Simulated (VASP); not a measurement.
# Ga2I (P4/nmm) in VASP: further runs, part 2 of 2

VASP 6.6.1. Earlier steps stand in the parts before.

## 3. Single point, PBE

File INCAR:

```
PREC = Accurate ; ENCUT = 500
EDIFF = 1E-6 ; ISMEAR = -1
SIGMA = 0.1 ; LREAL = False
LASPH = True ; NELM = 120
ALGO = Normal ; ISIF = 2
LWAVE = False ; LCHARG = False
GGA = PE ; NBANDS = 42
GGA_COMPAT = False
```

File KPOINTS:

```
regular mesh
0
Gamma
  4 4 2
```

File POSCAR:

```
Ga2I
1.0
    4.1613300000      0.0000000000      0.0000000000
    0.0000000000      4.1613300000      0.0000000000
    0.0000000000      0.0000000000      8.5229660000
Ga I
4 2
Direct
    0.0000000000      0.5000000000      0.3300000000
    0.5000000000      0.0000000000      0.6700000000
    0.0000000000      0.0000000000      0.0000000000
    0.5000000000      0.5000000000      0.0000000000
    0.0000000000      0.5000000000      0.7350000000
    0.5000000000      0.0000000000      0.2650000000
```

Potentials or basis: VASP PAW PBE potentials, release 64 (Ga_d, I).

Launch:

```bash
cat potpaw_PBE.64/Ga_d/POTCAR potpaw_PBE.64/I/POTCAR > POTCAR
mpirun -np 1 vasp_std > vasp.out
```

OUTCAR:

```text
PREC = Accurate
   ENCUT = 500
   EDIFF = 1E-6
   ISMEAR = -1
   LREAL = False
   LASPH = True
   NELM = 120
   ISIF = 2
   GGA = PE

 ion  position               nearest neighbor table
   1  0.000  0.500  0.330-   6 2.99   6 2.99   6 2.99   6 2.99
   2  0.500  0.000  0.670-   5 2.99   5 2.99   5 2.99   5 2.99
   3  0.000  0.000  0.000-   5 3.07   6 3.07   5 3.07   6 3.07
   4  0.500  0.500  0.000-   5 3.07   6 3.07   6 3.07   5 3.07
   5  0.000  0.500  0.735-   2 2.99   2 2.99   2 2.99   2 2.99   3 3.07   4 3.07   4 3.07   3 3.07

   6  0.500  0.000  0.265-   1 2.99   1 2.99   1 2.99   1 2.99   4 3.07   4 3.07   3 3.07   3 3.07

  LATTYP: Found a simple tetragonal cell.
 ALAT       =     4.1613300000
 C/A-ratio  =     2.0481350914

  Lattice vectors:

 A1 = (   4.1613300000,   0.0000000000,   0.0000000000)
 A2 = (   0.0000000000,   4.1613300000,   0.0000000000)
 A3 = (   0.0000000000,   0.0000000000,   8.5229660000)

Analysis of symmetry for initial positions (statically):
=====================================================================
 Subroutine PRICEL returns:
 Original cell was already a primitive cell.

 Routine SETGRP: Setting up the symmetry group for a
 simple tetragonal supercell.

 Subroutine GETGRP returns: Found 16 space group operations
 (whereof  8 operations were pure point group operations)
 out of a pool of 16 trial point group operations.

The static configuration has the point symmetry D_2d.
 The point group associated with its full space group is D_4h.

Analysis of symmetry for dynamics (positions and initial velocities):
=====================================================================
 Subroutine PRICEL returns:
 Original cell was already a primitive cell.

 Routine SETGRP: Setting up the symmetry group for a
 simple tetragonal supercell.

 Subroutine GETGRP returns: Found 16 space group operations
 (whereof  8 operations were pure point group operations)
 out of a pool of 16 trial point group operations.

The dynamic configuration has the point symmetry D_2d.
 The point group associated with its full space group is D_4h.

 Subroutine INISYM returns: Found 16 space group operations
 (whereof  8 operations are pure point group operations),
 and found     1 'primitive' translations

----------------------------------------------------------------------------------------

                                     Primitive cell

  volume of cell :     147.5894

  direct lattice vectors                    reciprocal lattice vectors
     4.161330000  0.000000000  0.000000000     0.240307786  0.000000000  0.000000000
     0.000000000  4.161330000  0.000000000     0.000000000  0.240307786  0.000000000
     0.000000000  0.000000000  8.522966000     0.000000000  0.000000000  0.117330047

  length of vectors
     4.161330000  4.161330000  8.522966000     0.240307786  0.240307786  0.117330047

  position of ions in fractional coordinates (direct lattice)
     0.000000000  0.500000000  0.330000000
     0.500000000  0.000000000  0.670000000
     0.000000000  0.000000000  0.000000000
     0.500000000  0.500000000  0.000000000
     0.000000000  0.500000000  0.735000000
     0.500000000  0.000000000  0.265000000

[... 38 lines left out ...]
  0.250000  0.000000  0.000000      4.000000
  0.500000  0.000000  0.000000      2.000000
  0.250000  0.250000  0.000000      4.000000
  0.500000  0.250000  0.000000      4.000000
  0.500000  0.500000  0.000000      1.000000
  0.000000  0.000000  0.500000      1.000000
  0.250000  0.000000  0.500000      4.000000
  0.500000  0.000000  0.500000      2.000000
  0.250000  0.250000  0.500000      4.000000
  0.500000  0.250000  0.500000      4.000000
  0.500000  0.500000  0.500000      1.000000
   k-points           NKPTS =     12   k-points in BZ     NKDIM =     12   number of bands    NBANDS=     42
   number of dos      NEDOS =    301   number of ions     NIONS =      6
   total plane-waves  NPLWV =  57600
   dimension x,y,z NGX =    30 NGY =   30 NGZ =   64
   dimension x,y,z NGXF=    60 NGYF=   60 NGZF=  128
   ions per type =               4   2
   NGX,Y,Z   is equivalent  to a cutoff of  11.99, 11.99, 12.48 a.u.
   NGXF,Y,Z  is equivalent  to a cutoff of  23.97, 23.97, 24.97 a.u.
 SYSTEM =  unknown system
   PREC   = accura    normal or accurate (medium, high low for compatibility)
   ISTART =      0    job   : 0-new  1-cont  2-samecut
   ICHARG =      2    charge: 1-file 2-atom 10-const
   ISPIN  =      1    spin polarized calculation?
   LNONCOLLINEAR =      F non collinear calculations
   LSORBIT =      F    spin-orbit coupling
   LASPH  =      T    aspherical Exc in radial PAW
   ENCUT  =  500.0 eV  36.75 Ry    6.06 a.u.   7.59  7.59 15.54*2*pi/ulx,y,z
   NELM   =    120;   NELMIN=  2; NELMDL= -5     # of ELM steps
   EDIFF  = 0.1E-05   stopping-criterion for ELM
   LREAL  =      F    real-space projection
   EDIFFG = 0.1E-04   stopping-criterion for IOM
   NSW    =      0    number of steps for IOM
   IBRION =     -1    ionic relax: 0-MD 1-quasi-New 2-CG
   NFREE  =      0    steps in history (QN), initial steepest desc. (CG)
   ISIF   =      2    stress and relaxation
   ISYM   =      2    0-nonsym 1-usesym 2-fastsym
   POTIM  = 0.5000    time-step for ionic-motion
   TEBEG  =    0.0;   TEEND  =   0.0 temperature during run
   PSTRESS=    0.0 pullay stress
   NELECT =      66.0000    total number of electrons
   NUPDOWN=      -1.0000    fix difference up-down
   EMIN   =  10.00;   EMAX   =-10.00  energy-range for DOS
   EFERMI =   0.00;   METHOD = LEGACY
   ISMEAR =    -1;   SIGMA  =   0.10  broadening in eV -4-tet -1-fermi 0-gaus
   EFERMI_NEDOS =   21; number of points for ismear=-14 and -15
   IALGO  =     38    algorithm
   IMIX   =      4    mixing-type and parameters
     AMIX     =   0.40;   BMIX     =  1.00
     AMIX_MAG =   1.60;   BMIX_MAG =  1.00
  volume/ion in A,a.u.               =      24.60       166.00
  Fermi-wavevector in a.u.,A,eV,Ry     =   1.251904  2.365756 21.323925  1.567264
  Thomas-Fermi vector in A             =   2.385830
   LORBIT       =      0    0 simple, 1 ext, 2 COOP (PROOUT), +10 PAW based schemes
   GGA     = PE    functional components
   LHFCALC =     F    Hartree Fock is set to
   AEXX    =    0.0000 exact exchange contribution
   IVDW    =     0    specifies the selected vdW correction
   LEPSILON=     F    determine dielectric tensor
   LRPA    =     F    only Hartree local field effects (RPA)
 non-spin polarized calculation
  energy-cutoff  :      500.00
  volume of cell :      147.59
 maximum number of plane-waves:      3773
   NGX = 15   NGY = 15   NGZ = 31

 number of electron      65.9999954 magnetization

 Free energy of the ion-electron system (eV)
  ---------------------------------------------------
  ext. energy  EPLUGINS =         0.00000000
  ---------------------------------------------------
  free energy    TOTEN  =       -13.44750522 eV

  energy without entropy =      -13.36188510  energy(sigma->0) =      -13.40469516

 E-fermi :   6.1324     XC(G=0):  -9.9617

 val. band max:        6.0870785333   @ k =   0.5000   0.2500   0.0000
 cond. band min:       6.1411857462   @ k =   0.2500   0.0000   0.5000
 fundamental gap:      0.0541072130
 Fermi energy:         6.1323944626

 k-point     1 :       0.0000    0.0000    0.0000
  band No.  band energies     occupation
      1      -9.1690      2.00000
      2      -9.1387      2.00000
      3      -9.0020      2.00000
      4      -8.9964      2.00000
      5      -8.9915      2.00000
      6      -8.9896      2.00000
[... 529 lines left out ...]
     41      11.8974      0.00000
     42      11.8974      0.00000

------------------------ aborting loop because EDIFF is reached ----------------------------------------

  FORCE on cell =-STRESS in cart. coord.  units (eV):
  Direction    XX          YY          ZZ          XY          YZ          ZX
  --------------------------------------------------------------------------------------
  -------------------------------------------------------------------------------------
  Total        8.0886193      8.0886193      9.4631592      0.0000000      0.0000000      0.0000000
  in kB       87.8071554     87.8071554    102.7286685      0.0000000      0.0000000      0.0000000
  external PRESSURE =      92.7809931 kB  Pullay stress =       0.0000000 kB

 VOLUME and BASIS-vectors are now :
 -----------------------------------------------------------------------------
  energy-cutoff  :      500.00
  volume of cell :      147.59
      direct lattice vectors                 reciprocal lattice vectors
     4.161330000  0.000000000  0.000000000     0.240307786  0.000000000  0.000000000
     0.000000000  4.161330000  0.000000000     0.000000000  0.240307786  0.000000000
     0.000000000  0.000000000  8.522966000     0.000000000  0.000000000  0.117330047

 POSITION                                       TOTAL-FORCE (eV/Angst)
 -----------------------------------------------------------------------------------
      0.00000      2.08067      2.81258         0.000000     -0.000000      0.113738
      2.08067      0.00000      5.71039        -0.000000     -0.000000     -0.113738
      0.00000      0.00000      0.00000         0.000000     -0.000000      0.000000
      2.08067      2.08067      0.00000         0.000000      0.000000      0.000000
      0.00000      2.08067      6.26438        -0.000000     -0.000000     -1.473282
      2.08067      0.00000      2.25859         0.000000     -0.000000      1.473282
 -----------------------------------------------------------------------------------
    total drift:                                0.000000      0.000000     -0.000000

  FREE ENERGIE OF THE ION-ELECTRON SYSTEM (eV)
  ---------------------------------------------------
  free  energy   TOTEN  =       -13.4475052170 eV

  energy  without entropy=      -13.3618851028  energy(sigma->0) =      -13.40469516
```

OSZICAR:

```text
N       E                     dE             d eps       ncg     rms          rms(c)
DAV:   1     0.554699189853E+03    0.55470E+03   -0.29876E+04  1058   0.235E+03
DAV:   2     0.730723059524E+02   -0.48163E+03   -0.46519E+03  1072   0.568E+02
DAV:   3    -0.803315400370E+01   -0.81105E+02   -0.77835E+02  1180   0.165E+02
DAV:   4    -0.133736093639E+02   -0.53405E+01   -0.52016E+01  1248   0.414E+01
DAV:   5    -0.135807596400E+02   -0.20715E+00   -0.20615E+00  1412   0.767E+00    0.109E+01
DAV:   6    -0.134524231138E+02    0.12834E+00   -0.36694E-01  1408   0.542E+00    0.719E+00
DAV:   7    -0.134497609248E+02    0.26622E-02   -0.16562E-01  1256   0.262E+00    0.955E-01
DAV:   8    -0.134472958152E+02    0.24651E-02   -0.33507E-02  1138   0.206E+00    0.430E-01
DAV:   9    -0.134475533915E+02   -0.25758E-03   -0.37860E-03  1480   0.521E-01    0.378E-01
DAV:  10    -0.134475980365E+02   -0.44645E-04   -0.50335E-04  1196   0.176E-01    0.149E-01
DAV:  11    -0.134475108834E+02    0.87153E-04   -0.36806E-04  1294   0.344E-01    0.106E-01
DAV:  12    -0.134475054752E+02    0.54082E-05   -0.12655E-04  1176   0.863E-02    0.728E-02
DAV:  13    -0.134475052170E+02    0.25820E-06   -0.96872E-06  1218   0.235E-02
   1 F= -.13447505E+02 E0= -.13404695E+02  d E =-.856201E-01
```

Run time: 84 s. Hardware: 1 thread of Intel Xeon 8481C, shared host; peak memory 0.25 GiB.

What came out:

| Item | Value |
| --- | --- |
| Free energy | -13.4475 eV |
| Pressure | 9.3 GPa |
| Largest force | 1.473 eV/Å |
| Band gap on the k mesh | zero (bands 33 and 34 overlap by 2.07 eV) |

Forces on the atoms (eV/Å):
```
Ga   0.000  0.000  0.114
Ga   0.000  0.000 -0.114
Ga   0.000  0.000  0.000
Ga   0.000  0.000  0.000
I    0.000  0.000 -1.473
I    0.000  0.000  1.473
```

Stress tensor (GPa, compression positive):
```
 8.78  0.00  0.00
 0.00  8.78  0.00
 0.00  0.00 10.27
```

Levels at points of the mesh, in eV from the Fermi level:
| k point | band 29 | band 30 | band 31 | band 32 | band 33 | band 34 | band 35 | band 36 | band 37 | band 38 |
| --- | --- | --- | --- | --- | --- | --- | --- | --- | --- | --- |
| (0.00, 0.00, 0.00) | -4.02 | -4.02 | -2.03 | -1.60 | 0.33 | 0.33 | 0.76 | 1.46 | 1.58 | 3.70 |
| (0.50, 0.00, 0.00) | -2.74 | -2.74 | -1.40 | -1.40 | 0.04 | 0.04 | 1.20 | 1.20 | 1.86 | 1.86 |
| (0.50, 0.50, 0.00) | -5.08 | -5.08 | -3.66 | -3.66 | -0.19 | -0.19 | 1.91 | 1.91 | 2.21 | 2.21 |
| (0.00, 0.00, 0.50) | -4.23 | -4.12 | -2.02 | -1.78 | 0.54 | 0.54 | 0.69 | 1.40 | 3.00 | 3.42 |
| (0.50, 0.00, 0.50) | -3.52 | -3.52 | -0.57 | -0.57 | 0.35 | 0.35 | 1.03 | 1.03 | 1.74 | 1.74 |
| (0.50, 0.50, 0.50) | -4.22 | -4.22 | -3.27 | -3.27 | -1.53 | -1.53 | 0.83 | 0.83 | 3.70 | 3.70 |

Caveat: the k points lie up to 0.38 Å⁻¹ apart, too coarse for converged energies and pressures of a metal; spin-orbit coupling is left out, which moves the levels of the heavy elements; forces of over 1 eV/Å act on the atoms, so gaps and moduli don't describe the material at rest.

The gap in the log of VASP goes by the Fermi energy; the results here count the filled bands.